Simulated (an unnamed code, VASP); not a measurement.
**Ir in VASP and in the unnamed code**

INCAR

```
PREC = Accurate
ENCUT = 520
EDIFF = 1E-6
ISMEAR = 0
SIGMA = 0.15
LREAL = False
LASPH = True
NELM = 100
ALGO = Normal
ISIF = 2
LWAVE = False
LCHARG = False
GGA = PS
NBANDS = 10
```

The input KPOINTS:

```
regular mesh
0
Gamma
  22 22 22
```

POSCAR

```
Ir
1.0
    0.0000000000      1.8909045000      1.8621090000
    1.8909045000      0.0000000000      1.8621090000
    1.8909045000      1.8909045000      0.0000000000
Ir
1
Direct
    0.0000000000      0.0000000000      0.0000000000
```

Input for the unnamed code:

```yaml
crystal:
  lattice:
    - [0.0, 1.8909045, 1.862109]
    - [1.8909045, 0.0, 1.862109]
    - [1.8909045, 1.8909045, 0.0]
  atoms:
    - { symbol: Ir, position: [0.0, 0.0, 0.0] }
basis:
  ecutwfc: 420
kpoints:
  mp_grid: { grid: [22, 22, 22] }
hamiltonian:
  xc: pbesol
scf:
  occupations: { method: gaussian, width: 0.15 }
output:
  forces: true
  stress: true
  eigenvalues: true
  write_density: true
  write_potential: true
  elf: true
  volumetric_format: npy
```

Change from the starting cell: strain -0.015 along x and y, -0.030 along z, atoms carried along.

Alike in both runs: task single point; functional PBEsol; k mesh 22 × 22 × 22; occupations gaussian, width 0.15 eV; no spin polarisation.

|  | VASP | unnamed code |
| --- | --- | --- |
| version | VASP 6.6.1 | unnamed code |
| potentials or method | VASP PAW PBE potentials, release 64 (Ir) | scalar-relativistic, plane waves, PAW |
| plane-wave cutoff (eV) | 520 | 420 |
| valence electrons in the cell | 9 | 17 |

```tsv
	VASP	unnamed code	unnamed code less VASP
gap on the k mesh at the Fermi level (eV)	none	none	-
pressure (GPa)	25.4	23.9	-1.50
traceless stress, the component that is largest in VASP (GPa)	4.48	4.48	+0.002
```

VASP's potentials were made for PBE, not for PBEsol. A gap of «none» marks a metal or a gap that the smearing closes. VASP's potentials hold 9 valence electrons a cell and the unnamed code's 17, so a difference there can come from the potentials and not from the codes.

Neither program's run includes spin-orbit coupling.

Cost of the runs:

- unnamed code: 12 s of wall time on 1 thread of an Intel Xeon Platinum 8259CL (Skylake/Cascade Lake), started by `dft run input.yaml --threads 1 --pin off --max-ram 2560MiB --backend cpu --events-out ev --progress --plain --runs-dir out`.

Each run was timed once on a shared host, so it is rough. A time includes anything else that the run computed. The unnamed code was a development build.
